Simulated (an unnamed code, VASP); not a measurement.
**Two plane-wave programs on CaF2**

The input INCAR:

```
SYSTEM = CaF2
PREC = Accurate
ENCUT = 600
EDIFF = 1E-7
ISMEAR = 0
SIGMA = 0.02
LREAL = .False.
LASPH = .True.
NELM = 120
ALGO = Normal
ISIF = 3
LWAVE = .False.
LCHARG = .False.
GGA = PS
IBRION = 2
NSW = 100
EDIFFG = -0.002
GGA_COMPAT = .False.
NELMIN = 4
```

The input KPOINTS:

```
regular mesh
0
Gamma
  8 8 8
  0 0 0
```

File POSCAR:

```
CaF2
1.0
    0.0000000000      2.7100000000      2.7100000000
    2.7100000000      0.0000000000      2.7100000000
    2.7100000000      2.7100000000      0.0000000000
Ca F
1 2
Direct
    0.0000000000      0.0000000000      0.0000000000
    0.2500000000      0.2500000000      0.2500000000
    0.7500000000      0.7500000000      0.7500000000
```

Input for the unnamed code:

```yaml
crystal:
  lattice:
    - [0.0, 2.71, 2.71]
    - [2.71, 0.0, 2.71]
    - [2.71, 2.71, 0.0]
  atoms:
    - { symbol: Ca, position: [0.0, 0.0, 0.0] }
    - { symbol: F, position: [0.25, 0.25, 0.25] }
    - { symbol: F, position: [0.75, 0.75, 0.75] }
basis:
  ecutwfc: 420
kpoints:
  mp_grid: { grid: [8, 8, 8] }
hamiltonian:
  xc: pbesol
  pseudopotentials: { kind: paw, paw: { folder: soft_1 } }
scf:
  occupations: { method: gaussian, width: 0.02 }
output:
  forces: true
  stress: true
  eigenvalues: true
  write_density: true
  write_potential: true
  elf: true
  volumetric_format: npy
relax:
  adjacent_minimum: "off"
  f_tol: 0.002
  max_steps: 80
  cell: { stress_tol: 0.02 }
```

Alike in both runs: task relaxation of cell and atoms; functional PBEsol; k mesh 8 × 8 × 8; occupations gaussian, width 0.02 eV; no spin polarisation.

```csv
,VASP,unnamed code
version,VASP 6.6.1,unnamed code
potentials or method,"VASP PAW PBE potentials, release 64 (Ca_sv, F)","scalar-relativistic, plane waves, PAW"
plane-wave cutoff (eV),600,420
valence electrons in the cell,24,24
```

|  | VASP | unnamed code | unnamed code less VASP |
| --- | --- | --- | --- |
| gap on the k mesh at the Fermi level, each at its own relaxed structure (eV) | 7.21 | 7.25 | +0.037 |
| relaxed volume (Å³/atom) | 13.31 | 13.27 | -0.040 |
| relaxed length of the cell vector where the two differ most in proportion (Å) | 3.836 | 3.833 | -0.0039 |

VASP's potentials were made for PBE, not for PBEsol, and the unnamed code warns of the same on its side.

Time and hardware:

|  | unnamed code | VASP |
| --- | --- | --- |
| wall time | 1.3 s | not given |
| run on | 2 threads | 1 core |
| processor | AMD EPYC 7R13 (Zen 3) | Intel Xeon Platinum 8259CL (Skylake/Cascade Lake) |
| launch command | `dft run input.yaml --threads 2 --pin off --max-ram 32768MiB --backend cpu --events-out ev --progress --plain --runs-dir out` | `mpirun -np 1 vasp_std > vasp.out` |

Each time is that of a single run on a host shared with other jobs, which can slow it. The unnamed code's time covers its whole relaxation, of 2 steps. The unnamed code was a development build.
